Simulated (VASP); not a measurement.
# MgW (Immm) in VASP: single point with PBE

Aim: the single point of MgW with PBE.

Program: VASP 6.6.1. These are calculated values, not measurements. Logs are shortened: lines on timing, memory, paths and dates and some standing lists are left out, and cuts for length are marked.

## 1. The cell of the first run

The structure is orthorhombic, space group Immm (No. 71). The conventional cell has a = 2.679 Å, b = 5.026 Å, c = 5.426 Å, α = 90.00°, β = 90.00°, γ = 90.00°. Mg (site symmetry mmm) has 2 Mg at 2.68 Å and 6 W at 2.71 to 2.85 Å within 3.5 Å. W (site symmetry mmm) has 2 W at 2.68 Å and 6 Mg at 2.71 to 2.85 Å within 3.5 Å.

The cell was generated, and may not be a known phase.

## 2. Single point, PBE

INCAR reads:

```
SYSTEM = MgW
  PREC = Accurate
  ENCUT = 600
  EDIFF = 1E-6
  ISMEAR = 0
  SIGMA = 0.2
  LREAL = .FALSE.
  LASPH = .TRUE.
  NELM = 120
  ALGO = Normal
  ISIF = 2
  LWAVE = .FALSE.
  LCHARG = .FALSE.
  GGA = PE
  NBANDS = 15
  GGA_COMPAT = .FALSE.
```

KPOINTS reads:

```
regular mesh
0
G
  8 8 8
  0 0 0
```

POSCAR reads:

```
MgW
1.0
   -1.3393351079      2.7132468848      2.5130508145
    1.3393351079     -2.7132468848      2.5130508145
    1.3393351079      2.7132468848     -2.5130508145
Mg W
1 1
Direct
    0.0979741786      0.5979741786      0.5000000000
    0.5979766114      0.5979766114      0.0000000000
```

Potentials or basis: VASP PAW PBE potentials, release 64 (Mg, W_sv).

Run with:

```sh
cat potpaw_PBE.64/Mg/POTCAR potpaw_PBE.64/W_sv/POTCAR > POTCAR
mpirun -np 1 vasp_std > vasp.out
```

OUTCAR:

```text
SYSTEM = MgW
   PREC = Accurate
   ENCUT = 600
   EDIFF = 1E-6
   ISMEAR = 0
   LREAL = .FALSE.
   LASPH = .TRUE.
   NELM = 120
   ISIF = 2
   GGA = PE

 ion  position               nearest neighbor table
   1  0.098  0.598  0.500-   2 2.71   2 2.71   2 2.85   2 2.85   2 2.85   2 2.85
   2  0.598  0.598  0.000-   1 2.71   1 2.71   1 2.85   1 2.85   1 2.85   1 2.85

  LATTYP: Found a body centered orthorhombic cell.
 ALAT       =     2.6786702158
 B/A-ratio  =     1.8763420743
 C/A-ratio  =     2.0258162941

  Lattice vectors:

 A1 = (   1.3393351079,  -2.7132468848,  -2.5130508145)
 A2 = (  -1.3393351079,  -2.7132468848,   2.5130508145)
 A3 = (  -1.3393351079,   2.7132468848,  -2.5130508145)

Analysis of symmetry for initial positions (statically):
=====================================================================
 Subroutine PRICEL returns:
 Original cell was already a primitive cell.

 Routine SETGRP: Setting up the symmetry group for a
 body centered orthorhombic supercell.

 Subroutine GETGRP returns: Found  8 space group operations
 (whereof  4 operations were pure point group operations)
 out of a pool of  8 trial point group operations.

The static configuration has the point symmetry C_2v.
 The point group associated with its full space group is D_2h.

Analysis of symmetry for dynamics (positions and initial velocities):
=====================================================================
 Subroutine PRICEL returns:
 Original cell was already a primitive cell.

 Routine SETGRP: Setting up the symmetry group for a
 body centered orthorhombic supercell.

 Subroutine GETGRP returns: Found  8 space group operations
 (whereof  4 operations were pure point group operations)
 out of a pool of  8 trial point group operations.

The dynamic configuration has the point symmetry C_2v.
 The point group associated with its full space group is D_2h.

 Subroutine INISYM returns: Found  8 space group operations
 (whereof  4 operations are pure point group operations),
 and found     1 'primitive' translations

----------------------------------------------------------------------------------------

                                     Primitive cell

  volume of cell :      36.5292

  direct lattice vectors                    reciprocal lattice vectors
    -1.339335108  2.713246885  2.513050815     0.000000000  0.184281056  0.198961357
     1.339335108 -2.713246885  2.513050815     0.373319565  0.000000000  0.198961357
     1.339335108  2.713246885 -2.513050815     0.373319565  0.184281056  0.000000000

  length of vectors
     3.933313055  3.933313055  3.933313055     0.271192052  0.423028509  0.416325600

  position of ions in fractional coordinates (direct lattice)
     0.097974179  0.597974179  0.500000000
     0.597976611  0.597976611  0.000000000

  ion indices of the primitive-cell ions
   primitive index   ion index
                 1           1
                 2           2

----------------------------------------------------------------------------------------

 KPOINTS: regular mesh

Automatic generation of k-mesh.
 Grid dimensions read from file:
 generate k-points for:    8    8    8

 Generating k-lattice:

  Cartesian coordinates                     Fractional coordinates (reciprocal lattice)
     0.000000000  0.023035132  0.024870170     0.125000000  0.000000000  0.000000000
     0.046664946  0.000000000  0.024870170     0.000000000  0.125000000  0.000000000
     0.046664946  0.023035132  0.000000000     0.000000000  0.000000000  0.125000000

  Length of vectors
     0.033899006  0.052878564  0.052040700

  Shift w.r.t. Gamma in fractional coordinates (k-lattice)
     0.000000000  0.000000000  0.000000000

 Subroutine IBZKPT returns following result:
 ===========================================

 Found     95 irreducible k-points:

 Following reciprocal coordinates:
            Coordinates               Weight
  0.000000  0.000000  0.000000      1.000000
  0.125000 -0.000000  0.000000      4.000000
  0.250000 -0.000000  0.000000      4.000000
  0.375000 -0.000000  0.000000      4.000000
  0.500000 -0.000000  0.000000      2.000000
 -0.000000  0.125000  0.000000      4.000000
[... 16 lines left out ...]
  0.125000  0.375000  0.000000      8.000000
  0.250000  0.375000  0.000000      8.000000
 [... further k-points ...]
   k-points           NKPTS =     95   k-points in BZ     NKDIM =     95   number of bands    NBANDS=     15
   number of dos      NEDOS =    301   number of ions     NIONS =      2
   total plane-waves  NPLWV =  32768
   dimension x,y,z NGX =    32 NGY =   32 NGZ =   32
   dimension x,y,z NGXF=    64 NGYF=   64 NGZF=   64
   ions per type =               1   1
   NGX,Y,Z   is equivalent  to a cutoff of  13.53, 13.53, 13.53 a.u.
   NGXF,Y,Z  is equivalent  to a cutoff of  27.05, 27.05, 27.05 a.u.
 SYSTEM =  MgW
   PREC   = accura    normal or accurate (medium, high low for compatibility)
   ISTART =      0    job   : 0-new  1-cont  2-samecut
   ICHARG =      2    charge: 1-file 2-atom 10-const
   ISPIN  =      1    spin polarized calculation?
   LNONCOLLINEAR =      F non collinear calculations
   LSORBIT =      F    spin-orbit coupling
   LASPH  =      T    aspherical Exc in radial PAW
   ENCUT  =  600.0 eV  44.10 Ry    6.64 a.u.   7.86  7.86  7.86*2*pi/ulx,y,z
   NELM   =    120;   NELMIN=  2; NELMDL= -5     # of ELM steps
   EDIFF  = 0.1E-05   stopping-criterion for ELM
   LREAL  =      F    real-space projection
   EDIFFG = 0.1E-04   stopping-criterion for IOM
   NSW    =      0    number of steps for IOM
   IBRION =     -1    ionic relax: 0-MD 1-quasi-New 2-CG
   NFREE  =      0    steps in history (QN), initial steepest desc. (CG)
   ISIF   =      2    stress and relaxation
   ISYM   =      2    0-nonsym 1-usesym 2-fastsym
   POTIM  = 0.5000    time-step for ionic-motion
   TEBEG  =    0.0;   TEEND  =   0.0 temperature during run
   PSTRESS=    0.0 pullay stress
   NELECT =      16.0000    total number of electrons
   NUPDOWN=      -1.0000    fix difference up-down
   EMIN   =  10.00;   EMAX   =-10.00  energy-range for DOS
   EFERMI =   0.00;   METHOD = LEGACY
   ISMEAR =     0;   SIGMA  =   0.20  broadening in eV -4-tet -1-fermi 0-gaus
   EFERMI_NEDOS =   21; number of points for ismear=-14 and -15
   IALGO  =     38    algorithm
   IMIX   =      4    mixing-type and parameters
     AMIX     =   0.40;   BMIX     =  1.00
     AMIX_MAG =   1.60;   BMIX_MAG =  1.00
  volume/ion in A,a.u.               =      18.26       123.26
  Fermi-wavevector in a.u.,A,eV,Ry     =   1.243278  2.349455 21.031069  1.545740
  Thomas-Fermi vector in A             =   2.377596
   LORBIT       =      0    0 simple, 1 ext, 2 COOP (PROOUT), +10 PAW based schemes
   GGA     = PE    functional components
   LHFCALC =     F    Hartree Fock is set to
   AEXX    =    0.0000 exact exchange contribution
   IVDW    =     0    specifies the selected vdW correction
   LEPSILON=     F    determine dielectric tensor
   LRPA    =     F    only Hartree local field effects (RPA)
 non-spin polarized calculation
 Gauss-broadening in eV      SIGMA  =   0.20
  energy-cutoff  :      600.00
  volume of cell :       36.53
 maximum number of plane-waves:      1234
   NGX = 15   NGY = 15   NGZ = 15

 number of electron      16.0000000 magnetization

 Free energy of the ion-electron system (eV)
  ---------------------------------------------------
  ext. energy  EPLUGINS =         0.00000000
  ---------------------------------------------------
  free energy    TOTEN  =       -11.91764801 eV

  energy without entropy =      -11.87167929  energy(sigma->0) =      -11.89466365

 E-fermi :   6.0376     XC(G=0): -11.0301

 val. band max:        6.0208495841   @ k =   0.1250   0.5000   0.0000
 cond. band min:       6.0541842091   @ k =   0.1250   0.2500   0.1250
 fundamental gap:      0.0333346249
 Fermi energy:         6.0376162047

 k-point     1 :       0.0000    0.0000    0.0000
  band No.  band energies     occupation
      1     -67.7499      2.00000
      2     -32.0057      2.00000
      3     -31.9376      2.00000
      4     -31.3616      2.00000
      5      -1.6805      2.00000
      6       3.2061      2.00000
      7       3.7199      2.00000
      8       5.9280      1.56185
      9       8.7747      0.00000
     10       8.8382      0.00000
     11       9.6857      0.00000
     12       9.9687      0.00000
     13      13.8970      0.00000
     14      17.7028      0.00000
     15      18.8891      0.00000

 k-point     2 :       0.1250   -0.0000    0.0000
  band No.  band energies     occupation
      1     -67.7498      2.00000
      2     -32.0082      2.00000
      3     -31.9396      2.00000
      4     -31.3619      2.00000
      5      -1.4740      2.00000
      6       3.1731      2.00000
      7       3.7395      2.00000
      8       5.7037      1.98177
      9       8.7840      0.00000
     10       8.8860      0.00000
     11       9.0334      0.00000
     12      10.3314      0.00000
     13      14.4607      0.00000
     14      17.1886      0.00000
     15      19.0370      0.00000

 k-point     3 :       0.2500   -0.0000    0.0000
  band No.  band energies     occupation
      1     -67.7496      2.00000
      2     -32.0149      2.00000
      3     -31.9437      2.00000
      4     -31.3626      2.00000
      5      -0.8850      2.00000
      6       3.0259      2.00000
      7       3.7087      2.00000
      8       5.2977      2.00000
      9       7.8827      0.00000
     10       8.7701      0.00000
     11       9.0447      0.00000
     12      11.3520      0.00000
     13      14.2919      0.00000
     14      17.0752      0.00000
     15      19.2037      0.00000

 k-point     4 :       0.3750   -0.0000    0.0000
  band No.  band energies     occupation
      1     -67.7494      2.00000
      2     -32.0225      2.00000
      3     -31.9469      2.00000
      4     -31.3632      2.00000
      5      -0.0333      2.00000
      6       2.5908      2.00000
      7       3.5491      2.00000
      8       4.9804      2.00000
      9       7.2988      0.00000
     10       8.7506      0.00000
     11       9.2193      0.00000
     12      12.2388      0.00000
     13      13.4138      0.00000
     14      17.1467      0.00000
     15      19.3229      0.00000
[... 307 lines left out ...]
 k-point    22 :      -0.0000    0.3750    0.0000
  band No.  band energies     occupation
      1     -67.6843      2.00000
      2     -32.2646      2.00000
      3     -31.9190      2.00000
      4     -31.8465      2.00000
      5       1.9918      2.00000
      6       3.7997      2.00000
      7       4.6364      2.00000
      8       6.0919      0.70089
      9       6.5124      0.00079
     10       7.6218      0.00000
     11       9.6483      0.00000
     12      11.4660      0.00000
     13      15.0327      0.00000
     14      16.4113      0.00000
     15      16.7997      0.00000

 k-point    23 :       0.1250    0.3750    0.0000
  band No.  band energies     occupation
      1     -67.6842      2.00000
      2     -32.2647      2.00000
      3     -31.9214      2.00000
      4     -31.8483      2.00000
      5       2.3457      2.00000
      6       3.6588      2.00000
      7       5.0781      2.00000
      8       5.7725      1.93916
      9       6.9061      0.00000
     10       7.0865      0.00000
     11       9.3903      0.00000
     12      11.0987      0.00000
     13      14.3720      0.00000
     14      16.7534      0.00000
     15      17.2219      0.00000

 k-point    24 :       0.2500    0.3750    0.0000
  band No.  band energies     occupation
      1     -67.6842      2.00000
      2     -32.2649      2.00000
      3     -31.9236      2.00000
      4     -31.8495      2.00000
      5       2.7778      2.00000
      6       3.4203      2.00000
      7       5.3348      2.00000
      8       5.5203      1.99975
      9       6.4552      0.00315
     10       7.7501      0.00000
     11       8.9507      0.00000
     12      11.3969      0.00000
     13      14.1951      0.00000
     14      15.5168      0.00000
     15      17.3707      0.00000

 [... further k-points ...]

------------------------ aborting loop because EDIFF is reached ----------------------------------------

  FORCE on cell =-STRESS in cart. coord.  units (eV):
  Direction    XX          YY          ZZ          XY          YZ          ZX
  --------------------------------------------------------------------------------------
  -------------------------------------------------------------------------------------
  Total        0.0849767      0.0083391     -0.0255898      0.0000000      0.0000000      0.0000000
  in kB        3.7270974      0.3657540     -1.1223740      0.0000000      0.0000000      0.0000000
  external PRESSURE =       0.9901591 kB  Pullay stress =       0.0000000 kB

 VOLUME and BASIS-vectors are now :
 -----------------------------------------------------------------------------
  energy-cutoff  :      600.00
  volume of cell :       36.53
      direct lattice vectors                 reciprocal lattice vectors
    -1.339335108  2.713246885  2.513050815     0.000000000  0.184281056  0.198961357
     1.339335108 -2.713246885  2.513050815     0.373319565  0.000000000  0.198961357
     1.339335108  2.713246885 -2.513050815     0.373319565  0.184281056  0.000000000

 POSITION                                       TOTAL-FORCE (eV/Angst)
 -----------------------------------------------------------------------------------
      1.33934      0.00000      0.49243        -0.000000     -0.000000      0.000000
      0.00000      0.00000      3.00549         0.000000      0.000000     -0.000000
 -----------------------------------------------------------------------------------
    total drift:                                0.000000     -0.000000     -0.016896

  FREE ENERGIE OF THE ION-ELECTRON SYSTEM (eV)
  ---------------------------------------------------
  free  energy   TOTEN  =       -11.9176480129 eV

  energy  without entropy=      -11.8716792946  energy(sigma->0) =      -11.89466365
```

It took 64 s on 1 thread of Intel Xeon (Emerald Rapids), shared host; peak memory 0.22 GiB.

What came out:

| Property | Result |
| --- | --- |
| Free energy | -11.9176 eV |
| Pressure | 0.1 GPa |
| Band gap on the k mesh | zero (bands 8 and 9 overlap by 0.44 eV) |

Levels at points of the mesh, in eV from the Fermi level:
```
           k point  band 5  band 6  band 7  band 8  band 9  band 10  band 11  band 12
(0.00, 0.00, 0.00)   -7.72   -2.83   -2.32   -0.11    2.74     2.80     3.65     3.93
(0.50, 0.00, 0.00)   -5.47   -3.93   -2.56   -1.19    1.19     2.70     3.26     6.14
(0.00, 0.50, 0.00)   -3.45   -2.58   -0.32    0.04    0.22     1.07     4.51     4.82
(0.50, 0.50, 0.00)   -3.47   -2.69   -0.25    0.17    0.30     1.03     5.05     6.57
(0.50, 0.50, 0.50)   -4.34   -3.85   -1.55   -0.90    0.80     1.38     3.11     3.26
```

Caveat: spin-orbit coupling is left out, which moves the levels of the heavy elements.

The gap in the log of VASP goes by the Fermi energy; the results here count the filled bands.